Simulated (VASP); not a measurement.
# PbC2 (I4/mmm) in VASP: notebook

PbC2 is run at these levels: PBEsol; tasks: single point, relaxation of cell and atoms.

Everything below comes from runs of VASP 6.6.1. Logs are shortened: lines on timing, memory, paths and dates and some standing lists are left out, and cuts for length are marked.

### Step 1. The cell of the first run

It takes space group I4/mmm (No. 139, tetragonal). Conventional cell: a = 4.047 Å, b = 4.047 Å, c = 6.675 Å, α = 90.00°, β = 90.00°, γ = 90.00°. Within 3.6 Å of Pb (site symmetry 4/mmm) lie 10 C at 2.70 to 2.93 Å. C (site symmetry 4mm) has 1 C at 1.27 Å within 1.7 Å.

### Step 2. Single point, PBEsol

File INCAR:

```
PREC = Accurate ; ENCUT = 520
EDIFF = 1E-6 ; ISMEAR = 0
SIGMA = 0.02 ; LREAL = False
LASPH = True ; NELM = 100
ALGO = Normal ; ISIF = 2
LWAVE = False ; LCHARG = True
GGA = PS ; LELF = True
LVHAR = True ; NBANDS = 18
```

File KPOINTS:

```
regular mesh
0
Gamma
  10 10 10
```

File POSCAR:

```
PbC2
1.0
   -2.0237434684      2.0237434684      3.3374654106
    2.0237434684     -2.0237434684      3.3374654106
    2.0237434684      2.0237434684     -3.3374654106
Pb C
1 2
Direct
    0.0000000000      0.0000000000      0.0000000000
    0.5949721381      0.5949721381      0.0000000000
    0.4050278619      0.4050278619      0.0000000000
```

Potentials or basis: VASP PAW PBE potentials, release 64 (Pb_d, C).

Started as:

```bash
$ cat potpaw_PBE.64/Pb_d/POTCAR potpaw_PBE.64/C/POTCAR > POTCAR
$ mpirun -np 1 vasp_std > vasp.out
```

OUTCAR:

```text
PREC = Accurate
   ENCUT = 520
   EDIFF = 1E-6
   ISMEAR = 0
   LREAL = False
   LASPH = True
   NELM = 100
   ISIF = 2
   GGA = PS

 ion  position               nearest neighbor table
   1  0.000  0.000  0.000-   2 2.70   3 2.70   2 2.93   3 2.93   2 2.93   2 2.93   2 2.93   3 2.93
                             3 2.93   3 2.93
   2  0.595  0.595  0.000-   3 1.27   1 2.70   1 2.93   1 2.93   1 2.93   1 2.93
   3  0.405  0.405  0.000-   2 1.27   1 2.70   1 2.93   1 2.93   1 2.93   1 2.93

  LATTYP: Found a body centered tetragonal cell.
 ALAT       =     4.0474869368
 C/A-ratio  =     1.6491543828

  Lattice vectors:

 A1 = (  -2.0237434684,   2.0237434684,   3.3374654106)
 A2 = (   2.0237434684,  -2.0237434684,   3.3374654106)
 A3 = (   2.0237434684,   2.0237434684,  -3.3374654106)

Analysis of symmetry for initial positions (statically):
=====================================================================
 Subroutine PRICEL returns:
 Original cell was already a primitive cell.

 Routine SETGRP: Setting up the symmetry group for a
 body centered tetragonal supercell.

 Subroutine GETGRP returns: Found 16 space group operations
 (whereof 16 operations were pure point group operations)
 out of a pool of 16 trial point group operations.

The static configuration has the point symmetry D_4h.

Analysis of symmetry for dynamics (positions and initial velocities):
=====================================================================
 Subroutine PRICEL returns:
 Original cell was already a primitive cell.

 Routine SETGRP: Setting up the symmetry group for a
 body centered tetragonal supercell.

 Subroutine GETGRP returns: Found 16 space group operations
 (whereof 16 operations were pure point group operations)
 out of a pool of 16 trial point group operations.

The dynamic configuration has the point symmetry D_4h.

 Subroutine INISYM returns: Found 16 space group operations
 (whereof 16 operations are pure point group operations),
 and found     1 'primitive' translations

----------------------------------------------------------------------------------------

                                     Primitive cell

  volume of cell :      54.6749

  direct lattice vectors                    reciprocal lattice vectors
    -2.023743468  2.023743468  3.337465411     0.000000000  0.247066888  0.149814287
     2.023743468 -2.023743468  3.337465411     0.247066888  0.000000000  0.149814287
[... 83 lines left out ...]
   LSORBIT =      F    spin-orbit coupling
   LASPH  =      T    aspherical Exc in radial PAW
   ENCUT  =  520.0 eV  38.22 Ry    6.18 a.u.   8.17  8.17  8.17*2*pi/ulx,y,z
   NELM   =    100;   NELMIN=  2; NELMDL= -5     # of ELM steps
   EDIFF  = 0.1E-05   stopping-criterion for ELM
   LREAL  =      F    real-space projection
   EDIFFG = 0.1E-04   stopping-criterion for IOM
   NSW    =      0    number of steps for IOM
[... 5 lines left out ...]
   TEBEG  =    0.0;   TEEND  =   0.0 temperature during run
   PSTRESS=    0.0 pullay stress
   NELECT =      22.0000    total number of electrons
   NUPDOWN=      -1.0000    fix difference up-down
   EMIN   =  10.00;   EMAX   =-10.00  energy-range for DOS
   EFERMI =   0.00;   METHOD = LEGACY
   ISMEAR =     0;   SIGMA  =   0.02  broadening in eV -4-tet -1-fermi 0-gaus
   EFERMI_NEDOS =   21; number of points for ismear=-14 and -15
   IALGO  =     38    algorithm
   IMIX   =      4    mixing-type and parameters
     AMIX     =   0.40;   BMIX     =  1.00
     AMIX_MAG =   1.60;   BMIX_MAG =  1.00
  volume/ion in A,a.u.               =      18.22       122.99
  Fermi-wavevector in a.u.,A,eV,Ry     =   1.208611  2.283943 19.874578  1.460740
  Thomas-Fermi vector in A             =   2.344213
   LORBIT       =      0    0 simple, 1 ext, 2 COOP (PROOUT), +10 PAW based schemes
   GGA     = PS    functional components
   LHFCALC =     F    Hartree Fock is set to
   AEXX    =    0.0000 exact exchange contribution
   IVDW    =     0    specifies the selected vdW correction
   LEPSILON=     F    determine dielectric tensor
   LRPA    =     F    only Hartree local field effects (RPA)
 non-spin polarized calculation
 Gauss-broadening in eV      SIGMA  =   0.02
  energy-cutoff  :      520.00
  volume of cell :       54.67
 maximum number of plane-waves:      1489
 NGX is ok and might be reduce to    36
   NGX = 17   NGY = 17   NGZ = 17

 number of electron      22.0000000 magnetization

 Free energy of the ion-electron system (eV)
  ---------------------------------------------------
  ext. energy  EPLUGINS =         0.00000000
  ---------------------------------------------------
  free energy    TOTEN  =       -19.32737706 eV

  energy without entropy =      -19.32737706  energy(sigma->0) =      -19.32737706

 E-fermi :   4.3304     XC(G=0):  -9.8953

 val. band max:        4.1675902407   @ k =  -0.1000   0.1000   0.1000
 cond. band min:       5.8441085423   @ k =   0.5000  -0.0000   0.0000
 fundamental gap:      1.6765183017
 Fermi energy:         4.3303763624

 k-point     1 :       0.0000    0.0000    0.0000
  band No.  band energies     occupation
      1     -12.1720      2.00000
      2     -12.1062      2.00000
      3     -12.0628      2.00000
      4     -12.0551      2.00000
      5     -12.0551      2.00000
      6     -10.1231      2.00000
[... 481 lines left out ...]
      5     -12.0215      2.00000
      6      -9.2923      2.00000
[... 10 lines left out ...]
     17      15.2262      0.00000
     18      16.0183      0.00000

 [... further k-points ...]

------------------------ aborting loop because EDIFF is reached ----------------------------------------

  FORCE on cell =-STRESS in cart. coord.  units (eV):
  Direction    XX          YY          ZZ          XY          YZ          ZX
  --------------------------------------------------------------------------------------
  -------------------------------------------------------------------------------------
  Total       -0.0089970     -0.0089970      0.1535675      0.0000000      0.0000000      0.0000000
  in kB       -0.2636465     -0.2636465      4.5001008      0.0000000      0.0000000      0.0000000
  external PRESSURE =       1.3242693 kB  Pullay stress =       0.0000000 kB

 VOLUME and BASIS-vectors are now :
 -----------------------------------------------------------------------------
  energy-cutoff  :      520.00
  volume of cell :       54.67
      direct lattice vectors                 reciprocal lattice vectors
    -2.023743468  2.023743468  3.337465411     0.000000000  0.247066888  0.149814287
     2.023743468 -2.023743468  3.337465411     0.247066888  0.000000000  0.149814287
     2.023743468  2.023743468 -3.337465411     0.247066888  0.247066888  0.000000000

 POSITION                                       TOTAL-FORCE (eV/Angst)
 -----------------------------------------------------------------------------------
      0.00000      0.00000      0.00000        -0.000000     -0.000000     -0.000000
      0.00000      0.00000      3.97140         0.000000      0.000000      0.137870
      0.00000      0.00000      2.70353        -0.000000     -0.000000     -0.137870
 -----------------------------------------------------------------------------------
    total drift:                               -0.000000     -0.000000     -0.000000

  FREE ENERGIE OF THE ION-ELECTRON SYSTEM (eV)
  ---------------------------------------------------
  free  energy   TOTEN  =       -19.3273770604 eV

  energy  without entropy=      -19.3273770604  energy(sigma->0) =      -19.32737706
```

OSZICAR:

```text
N       E                     dE             d eps       ncg     rms          rms(c)
DAV:   1     0.174813649301E+03    0.17481E+03   -0.10744E+04  3688   0.129E+03
DAV:   2    -0.682162749293E+01   -0.18164E+03   -0.17408E+03  4092   0.332E+02
DAV:   3    -0.218845333619E+02   -0.15063E+02   -0.14938E+02  4842   0.101E+02
DAV:   4    -0.222852987076E+02   -0.40077E+00   -0.40020E+00  4488   0.175E+01
DAV:   5    -0.222981173067E+02   -0.12819E-01   -0.12817E-01  4760   0.316E+00    0.817E+00
DAV:   6    -0.194371251288E+02    0.28610E+01   -0.72735E+00  5328   0.182E+01    0.343E+00
DAV:   7    -0.193376771495E+02    0.99448E-01   -0.14296E+00  4366   0.694E+00    0.171E+00
DAV:   8    -0.193360369863E+02    0.16402E-02   -0.19592E-01  4470   0.364E+00    0.413E-01
DAV:   9    -0.193281020095E+02    0.79350E-02   -0.75201E-02  5580   0.199E+00    0.178E-01
DAV:  10    -0.193272963820E+02    0.80563E-03   -0.76637E-03  5084   0.557E-01    0.562E-02
DAV:  11    -0.193273839520E+02   -0.87570E-04   -0.56500E-04  3986   0.145E-01    0.280E-02
DAV:  12    -0.193273762162E+02    0.77359E-05   -0.83871E-05  4384   0.669E-02    0.669E-03
DAV:  13    -0.193273772498E+02   -0.10336E-05   -0.71171E-06  3894   0.157E-02    0.301E-03
DAV:  14    -0.193273770604E+02    0.18938E-06   -0.94786E-07  2104   0.832E-03
   1 F= -.19327377E+02 E0= -.19327377E+02  d E =-.764262E-33
```

It took 77 s on 1 thread of AMD EPYC 9R45 (Zen 5), shared host; peak memory 0.23 GiB.

What came out:

* Free energy: -19.3274 eV
* Pressure: 0.1 GPa
* Largest force: 0.138 eV/Å
* Band gap on the k mesh: 1.68 eV (least direct gap 2.35 eV)

Forces in eV/Å, atoms in the order of the input:
```
Pb   0.000  0.000  0.000
C    0.000  0.000  0.138
C    0.000  0.000 -0.138
```

Levels at points of the mesh, in eV from the valence-band top:
```csv
k point,band 8,band 9,band 10,band 11,band 12,band 13,band 14,band 15
"(0.00, 0.00, 0.00)",-3.86,-2.69,-2.69,-0.14,3.61,3.61,3.72,5.63
"(0.50, 0.00, 0.00)",-3.64,-3.32,-2.35,-0.80,1.68,2.84,3.08,5.58
"(0.50, 0.50, 0.00)",-5.06,-4.94,-3.81,-0.55,1.82,4.89,4.90,4.91
"(0.50, 0.50, 0.50)",-6.61,-3.53,-3.53,-0.76,5.40,5.45,5.70,5.70
```

Caveat: the PAW data sets were made with another functional, which shifts forces and pressure a little; spin-orbit coupling is left out, which moves the levels of the heavy elements. A k mesh can miss the band edges.

(Part 1 of 2 ends here.)
